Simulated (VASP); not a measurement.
# Zn3F (Cmmm) in VASP: single point with PBE

Aim: the single point of Zn3F with PBE.

All numbers are computed with VASP 6.6.1; they aren't measurements. Logs are shortened: lines on timing, memory, paths and dates and some standing lists are left out, and cuts for length are marked.

### 1 The cell of the first run

It takes space group Cmmm (No. 65, orthorhombic). Conventional cell: a = 2.670 Å, b = 5.025 Å, c = 8.613 Å, α = 90.00°, β = 90.00°, γ = 90.00°. Within 3.2 Å of Zn (site symmetry mm2) lie 4 F at 2.26 to 3.10 Å and 8 Zn at 2.67 to 2.85 Å. Within 3.6 Å of Zn (site symmetry mmm) lie 14 Zn at 2.67 to 3.53 Å. Within 3.2 Å of F (site symmetry mmm) lie 8 Zn at 2.26 to 3.10 Å and 6 F at 2.67 to 2.85 Å.

### 2 Single point, PBE

File INCAR:

```
SYSTEM = Zn3F
PREC = Accurate
ENCUT = 520
EDIFF = 1E-7
ISMEAR = 0
SIGMA = 0.1
LREAL = .False.
LASPH = .True.
NELM = 100
ALGO = Normal
ISIF = 2
LWAVE = .False.
LCHARG = .False.
GGA = PE
NBANDS = 30
```

File KPOINTS:

```
regular mesh
0
Gamma
  20 20 6
  0 0 0
```

File POSCAR:

```
Zn3F
1.0
    1.3350624049     -2.5125432587      0.0000000000
    1.3350624049      2.5125432587      0.0000000000
    0.0000000000      0.0000000000      8.6127469021
Zn F
3 1
Direct
    0.5000000000      0.5000000000      0.7885261676
    0.0000000000      0.0000000000      0.5000000000
    0.5000000000      0.5000000000      0.2114738324
    0.0000000000      0.0000000000      0.0000000000
```

Potentials or basis: VASP PAW PBE potentials, release 64 (Zn, F).

The run is started by

```bash
$ cat potpaw_PBE.64/Zn/POTCAR potpaw_PBE.64/F/POTCAR > POTCAR
$ mpirun -np 1 vasp_std > vasp.out
```

OUTCAR:

```text
SYSTEM = Zn3F
   PREC = Accurate
   ENCUT = 520
   EDIFF = 1E-7
   ISMEAR = 0
   LREAL = .False.
   LASPH = .True.
   NELM = 100
   ISIF = 2
   GGA = PE

 ion  position               nearest neighbor table
   1  0.500  0.500  0.789-   4 2.26   4 2.26   2 2.82   2 2.82
   2  0.000  0.000  0.500-   1 2.82   3 2.82   1 2.82   3 2.82
   3  0.500  0.500  0.211-   4 2.26   4 2.26   2 2.82   2 2.82
   4  0.000  0.000  0.000-   1 2.26   3 2.26   1 2.26   3 2.26

  LATTYP: Found a base centered orthorhombic cell.
 ALAT       =     2.6701248098
 B/A-ratio  =     1.8819669024
 C/A-ratio  =     3.2255971221

  Lattice vectors:

 A1 = (   1.3350624049,  -2.5125432587,   0.0000000000)
 A2 = (   1.3350624049,   2.5125432587,   0.0000000000)
 A3 = (   0.0000000000,   0.0000000000,   8.6127469021)

Analysis of symmetry for initial positions (statically):
=====================================================================
 Subroutine PRICEL returns:
 Original cell was already a primitive cell.

 Routine SETGRP: Setting up the symmetry group for a
 base centered orthorhombic supercell.

 Subroutine GETGRP returns: Found  8 space group operations
 (whereof  8 operations were pure point group operations)
 out of a pool of  8 trial point group operations.

The static configuration has the point symmetry D_2h.

Analysis of symmetry for dynamics (positions and initial velocities):
=====================================================================
 Subroutine PRICEL returns:
 Original cell was already a primitive cell.

 Routine SETGRP: Setting up the symmetry group for a
 base centered orthorhombic supercell.

 Subroutine GETGRP returns: Found  8 space group operations
 (whereof  8 operations were pure point group operations)
 out of a pool of  8 trial point group operations.

The dynamic configuration has the point symmetry D_2h.

 Subroutine INISYM returns: Found  8 space group operations
 (whereof  8 operations are pure point group operations),
 and found     1 'primitive' translations

----------------------------------------------------------------------------------------

                                     Primitive cell

  volume of cell :      57.7812

  direct lattice vectors                    reciprocal lattice vectors
     1.335062405 -2.512543259  0.000000000     0.374514328 -0.199001549  0.000000000
     1.335062405  2.512543259  0.000000000     0.374514328  0.199001549  0.000000000
     0.000000000  0.000000000  8.612746902     0.000000000  0.000000000  0.116106976

  length of vectors
     2.845217962  2.845217962  8.612746902     0.424102109  0.424102109  0.116106976

  position of ions in fractional coordinates (direct lattice)
     0.500000000  0.500000000  0.788526168
     0.000000000  0.000000000  0.500000000
     0.500000000  0.500000000  0.211473832
     0.000000000  0.000000000  0.000000000

  ion indices of the primitive-cell ions
   primitive index   ion index
                 1           1
                 2           2
                 3           3
                 4           4

----------------------------------------------------------------------------------------

 KPOINTS: regular mesh

Automatic generation of k-mesh.
 Grid dimensions read from file:
 generate k-points for:   20   20    6

 Generating k-lattice:

  Cartesian coordinates                     Fractional coordinates (reciprocal lattice)
     0.018725716 -0.009950077  0.000000000     0.050000000 -0.000000000  0.000000000
     0.018725716  0.009950077  0.000000000    -0.000000000  0.050000000  0.000000000
     0.000000000  0.000000000  0.019351163     0.000000000  0.000000000  0.166666667

  Length of vectors
     0.021205105  0.021205105  0.019351163

  Shift w.r.t. Gamma in fractional coordinates (k-lattice)
     0.000000000  0.000000000  0.000000000

 Subroutine IBZKPT returns following result:
 ===========================================

 Found    444 irreducible k-points:

 Following reciprocal coordinates:
            Coordinates               Weight
  0.000000  0.000000  0.000000      1.000000
  0.050000 -0.000000  0.000000      4.000000
  0.100000  0.000000  0.000000      4.000000
  0.150000  0.000000  0.000000      4.000000
  0.200000  0.000000  0.000000      4.000000
  0.250000  0.000000  0.000000      4.000000
[... 16 lines left out ...]
 -0.400000  0.050000  0.000000      4.000000
 -0.350000  0.050000  0.000000      4.000000
 [... further k-points ...]
   k-points           NKPTS =    444   k-points in BZ     NKDIM =    444   number of bands    NBANDS=     30
   number of dos      NEDOS =    301   number of ions     NIONS =      4
   total plane-waves  NPLWV =  36864
   dimension x,y,z NGX =    24 NGY =   24 NGZ =   64
   dimension x,y,z NGXF=    48 NGYF=   48 NGZF=  128
   ions per type =               3   1
   NGX,Y,Z   is equivalent  to a cutoff of  14.02, 14.02, 12.35 a.u.
   NGXF,Y,Z  is equivalent  to a cutoff of  28.05, 28.05, 24.71 a.u.
 SYSTEM =  Zn3F
   PREC   = accura    normal or accurate (medium, high low for compatibility)
   ISTART =      0    job   : 0-new  1-cont  2-samecut
   ICHARG =      2    charge: 1-file 2-atom 10-const
   ISPIN  =      1    spin polarized calculation?
   LNONCOLLINEAR =      F non collinear calculations
   LSORBIT =      F    spin-orbit coupling
   LASPH  =      T    aspherical Exc in radial PAW
   ENCUT  =  520.0 eV  38.22 Ry    6.18 a.u.   5.29  5.29 16.01*2*pi/ulx,y,z
   NELM   =    100;   NELMIN=  2; NELMDL= -5     # of ELM steps
   EDIFF  = 0.1E-06   stopping-criterion for ELM
   LREAL  =      F    real-space projection
   EDIFFG = 0.1E-05   stopping-criterion for IOM
   NSW    =      0    number of steps for IOM
   IBRION =     -1    ionic relax: 0-MD 1-quasi-New 2-CG
   NFREE  =      0    steps in history (QN), initial steepest desc. (CG)
   ISIF   =      2    stress and relaxation
   ISYM   =      2    0-nonsym 1-usesym 2-fastsym
   POTIM  = 0.5000    time-step for ionic-motion
   TEBEG  =    0.0;   TEEND  =   0.0 temperature during run
   PSTRESS=    0.0 pullay stress
   NELECT =      43.0000    total number of electrons
   NUPDOWN=      -1.0000    fix difference up-down
   EMIN   =  10.00;   EMAX   =-10.00  energy-range for DOS
   EFERMI =   0.00;   METHOD = LEGACY
   ISMEAR =     0;   SIGMA  =   0.10  broadening in eV -4-tet -1-fermi 0-gaus
   EFERMI_NEDOS =   21; number of points for ismear=-14 and -15
   IALGO  =     38    algorithm
   IMIX   =      4    mixing-type and parameters
     AMIX     =   0.40;   BMIX     =  1.00
     AMIX_MAG =   1.60;   BMIX_MAG =  1.00
  volume/ion in A,a.u.               =      14.45        97.48
  Fermi-wavevector in a.u.,A,eV,Ry     =   1.483550  2.803502 29.945324  2.200919
  Thomas-Fermi vector in A             =   2.597197
   LORBIT       =      0    0 simple, 1 ext, 2 COOP (PROOUT), +10 PAW based schemes
   GGA     = PE    functional components
   LHFCALC =     F    Hartree Fock is set to
   AEXX    =    0.0000 exact exchange contribution
   IVDW    =     0    specifies the selected vdW correction
   LEPSILON=     F    determine dielectric tensor
   LRPA    =     F    only Hartree local field effects (RPA)
 non-spin polarized calculation
 Gauss-broadening in eV      SIGMA  =   0.10
  energy-cutoff  :      520.00
  volume of cell :       57.78
 maximum number of plane-waves:      1582
 NGX is ok and might be reduce to    24

 number of electron      43.0000045 magnetization

 Free energy of the ion-electron system (eV)
  ---------------------------------------------------
  ext. energy  EPLUGINS =         0.00000000
  ---------------------------------------------------
  free energy    TOTEN  =        -7.50905137 eV

  energy without entropy =       -7.50429764  energy(sigma->0) =       -7.50667451

 E-fermi :   2.3474     XC(G=0): -11.0373

 val. band max:        2.3360333472   @ k =   0.4000   0.4000   0.5000
 cond. band min:       2.3514065779   @ k =   0.3000   0.0500   0.5000
 fundamental gap:      0.0153732307
 Fermi energy:         2.3473615861

 k-point     1 :       0.0000    0.0000    0.0000
  band No.  band energies     occupation
      1     -21.5009      2.00000
      2      -6.6399      2.00000
      3      -6.5409      2.00000
      4      -5.6030      2.00000
      5      -5.1692      2.00000
      6      -5.0957      2.00000
[... 22 lines left out ...]
     29      19.0993      0.00000
     30      19.6668      0.00000

 k-point     2 :       0.0500   -0.0000    0.0000
  band No.  band energies     occupation
      1     -21.4872      2.00000
      2      -6.5729      2.00000
      3      -6.4865      2.00000
      4      -5.5734      2.00000
      5      -5.1662      2.00000
      6      -5.0906      2.00000
[... 22 lines left out ...]
     29      18.1278      0.00000
     30      18.9832      0.00000

 k-point     3 :       0.1000    0.0000    0.0000
  band No.  band energies     occupation
      1     -21.4472      2.00000
      2      -6.3763      2.00000
      3      -6.3286      2.00000
      4      -5.4905      2.00000
      5      -5.1609      2.00000
      6      -5.0813      2.00000
[... 22 lines left out ...]
     29      17.1246      0.00000
     30      17.6469      0.00000

 k-point     4 :       0.1500    0.0000    0.0000
  band No.  band energies     occupation
      1     -21.3843      2.00000
      2      -6.0870      2.00000
      3      -6.0697      2.00000
      4      -5.3733      2.00000
      5      -5.1587      2.00000
      6      -5.0823      2.00000
[... 616 lines left out ...]
     29      11.9119      0.00000
     30      12.6964      0.00000

 k-point    23 :      -0.4000    0.0500    0.0000
  band No.  band energies     occupation
      1     -21.0039      2.00000
      2      -5.4888      2.00000
      3      -5.4317      2.00000
      4      -5.3429      2.00000
      5      -5.3317      2.00000
      6      -5.2719      2.00000
[... 22 lines left out ...]
     29      12.3911      0.00000
     30      13.0683      0.00000

 k-point    24 :      -0.3500    0.0500    0.0000
  band No.  band energies     occupation
      1     -21.0836      2.00000
      2      -5.4727      2.00000
      3      -5.4086      2.00000
      4      -5.2834      2.00000
      5      -5.2659      2.00000
      6      -5.2347      2.00000
[... 22 lines left out ...]
     29      12.9576      0.00000
     30      13.8200      0.00000

 [... further k-points ...]

------------------------ aborting loop because EDIFF is reached ----------------------------------------

  FORCE on cell =-STRESS in cart. coord.  units (eV):
  Direction    XX          YY          ZZ          XY          YZ          ZX
  --------------------------------------------------------------------------------------
  -------------------------------------------------------------------------------------
  Total        0.0810562      0.0225751      0.0626996      0.0000000      0.0000000      0.0000000
  in kB        2.2475530      0.6259706      1.7385566      0.0000000      0.0000000      0.0000000
  external PRESSURE =       1.5373601 kB  Pullay stress =       0.0000000 kB

 VOLUME and BASIS-vectors are now :
 -----------------------------------------------------------------------------
  energy-cutoff  :      520.00
  volume of cell :       57.78
      direct lattice vectors                 reciprocal lattice vectors
     1.335062405 -2.512543259  0.000000000     0.374514328 -0.199001549  0.000000000
     1.335062405  2.512543259  0.000000000     0.374514328  0.199001549  0.000000000
     0.000000000  0.000000000  8.612746902     0.000000000  0.000000000  0.116106976

 POSITION                                       TOTAL-FORCE (eV/Angst)
 -----------------------------------------------------------------------------------
      1.33506      0.00000      6.79138         0.000000     -0.000000     -0.018261
      0.00000      0.00000      4.30637        -0.000000     -0.000000      0.000000
      1.33506      0.00000      1.82137        -0.000000     -0.000000      0.018261
      0.00000      0.00000      0.00000        -0.000000      0.000000      0.000000
 -----------------------------------------------------------------------------------
    total drift:                                0.000000     -0.000000      0.000000

  FREE ENERGIE OF THE ION-ELECTRON SYSTEM (eV)
  ---------------------------------------------------
  free  energy   TOTEN  =        -7.5090513744 eV

  energy  without entropy=       -7.5042976400  energy(sigma->0) =       -7.50667451
```

Wall time 17 min (1 thread of Intel Xeon 8259CL, shared host); peak memory 0.66 GiB.

Results:

```yaml
Free_energy: -7.5091 eV
Pressure: 0.2 GPa
Largest_force: 0.018 eV/Å
Band_gap_on_the_k_mesh: zero (an odd number of electrons rules out a gap without spin polarisation)
```

Forces in eV/Å, atoms in the order of the input:
```
Zn   0.000  0.000 -0.018
Zn   0.000  0.000  0.000
Zn   0.000  0.000  0.018
F    0.000  0.000  0.000
```

Levels at points of the mesh, in eV from the Fermi level:
| k point | band 19 | band 20 | band 21 | band 22 | band 23 | band 24 | band 25 | band 26 |
| --- | --- | --- | --- | --- | --- | --- | --- | --- |
| (0.00, 0.00, 0.00) | -4.74 | -3.55 | -3.53 | -3.52 | 2.35 | 4.31 | 11.63 | 13.19 |
| (0.50, 0.00, 0.00) | -3.99 | -1.80 | -1.32 | 0.54 | 0.86 | 2.68 | 3.51 | 6.68 |
| (0.50, 0.50, 0.00) | -3.81 | -2.27 | -2.03 | -0.82 | -0.34 | 1.63 | 2.48 | 7.26 |
| (0.00, 0.00, 0.50) | -6.48 | -3.55 | -3.52 | -1.43 | 0.04 | 6.88 | 8.55 | 14.21 |
| (0.50, 0.00, 0.50) | -3.99 | -1.84 | -0.68 | -0.53 | 1.42 | 2.55 | 3.48 | 7.03 |
| (0.50, 0.50, 0.50) | -3.80 | -2.38 | -2.13 | -0.84 | -0.06 | 1.05 | 3.87 | 5.18 |
